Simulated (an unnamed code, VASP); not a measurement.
Two plane-wave programs on Ir3C

INCAR

```
SYSTEM = Ir3C
PREC = Accurate
ENCUT = 520
EDIFF = 1E-6
ISMEAR = 0
SIGMA = 0.1
LREAL = .FALSE.
LASPH = .TRUE.
NELM = 150
ALGO = Normal
ISIF = 2
LWAVE = .FALSE.
LCHARG = .TRUE.
ISPIN = 2
MAGMOM = 0 0 0 2
LORBIT = 11
LMAXMIX = 4
LDIPOL = .TRUE.
IDIPOL = 3
DIPOL = 0.5 0.5 0.352
LELF = .TRUE.
LVHAR = .TRUE.
LVACPOTAV = .TRUE.
NBANDS = 28
```

File KPOINTS:

```
regular mesh
0
G
  12 12 1
  0 0 0
```

Contents of POSCAR:

```
Ir3C
1.0
    2.6946510889      0.0000000000      0.0000000000
   -1.3473255444      2.3336362973      0.0000000000
    0.0000000000      0.0000000000     21.2769546740
Ir C
3 1
Direct
    0.6666666667      0.3333333333      0.1879968286
    0.3333333333      0.6666666667      0.2885049938
    0.0000000000      0.0000000000      0.3890103072
    0.1111111111     -0.1111111111      0.5408177463
```

Input for the unnamed code:

```yaml
crystal:
  lattice:
    - [2.6946510889, 0.0, 0.0]
    - [-1.3473255444, 2.3336362973, 0.0]
    - [0.0, 0.0, 21.276954674]
  atoms:
    - { symbol: Ir, position: [0.6666666667, 0.3333333333, 0.1879968286] }
    - { symbol: Ir, position: [0.3333333333, 0.6666666667, 0.2885049938] }
    - { symbol: Ir, position: [0.0, 0.0, 0.3890103072] }
    - { symbol: C, position: [0.1111111111, -0.1111111111, 0.5408177463], spin: 2.0 }
basis:
  ecutwfc: 420
kpoints:
  mp_grid: { grid: [12, 12, 1] }
hamiltonian:
  xc: lda
  pseudopotentials: { kind: paw, paw: { folder: soft_1 } }
scf:
  occupations: { method: gaussian, width: 0.1 }
output:
  forces: true
  eigenvalues: true
  populations: true
magnetization:
  spin_polarized: true
efield:
  axis: 3
  dipole_correction: true
  ramp_width: 0.04
```

Alike in both runs: task single point; functional LDA; k mesh 12 × 12 × 1; occupations gaussian, width 0.1 eV; collinear spin.

|  | VASP | unnamed code |
| --- | --- | --- |
| version | VASP 6.6.1 | unnamed code |
| potentials or method | VASP PAW LDA potentials, release 64 (Ir, C) | scalar-relativistic, plane waves, PAW |
| plane-wave cutoff (eV) | 520 | 420 |
| valence electrons in the cell | 31 | 55 |

|  | VASP | unnamed code | unnamed code less VASP |
| --- | --- | --- | --- |
| gap on the k mesh at the Fermi level (eV) | none | none | - |
| rms of the force components (eV/Å) | 0.359 | 0.331 | -0.0273 |
| net moment per atom (μB) | 0.03 | 0.04 | +0.006 |
| size of the moment on the site where the two differ most (μB) | 0.06 | 0.12 | +0.059 |
| work function, face that differs most (eV) | 5.72 | 5.71 | -0.004 |

The unnamed code warns that its potentials were made for another functional, while VASP's fit it. LDA's correlation is that of Perdew and Zunger in VASP and of Perdew and Wang (1992) in the unnamed code. Site moments also hang on the region over which each program counts them. Atom by atom the forces differ by 0.052 eV/Å (rms over components). A gap of «none» marks a metal or a gap that the smearing closes. VASP's potentials hold 31 valence electrons a cell and the unnamed code's 55, so a difference there can come from the potentials and not from the codes. The unnamed code's warnings: seeded moment not kept.

Neither program's run includes spin-orbit coupling.

How long it took:

|  | unnamed code | VASP |
| --- | --- | --- |
| wall time | 68 s | not given |
| run on | 1 thread | 1 core |
| processor | Arm Neoverse V1 | Intel Xeon 8259CL |
| launch command | `dft run input.yaml --threads 1 --pin off --max-ram 3072MiB --backend cpu --events-out ev --progress --plain --runs-dir out` | `mpirun -np 1 vasp_std > vasp.out` |

Each time is that of a single run on a shared host, so it is rough. A time includes anything else that the run computed. The unnamed code was a development build.
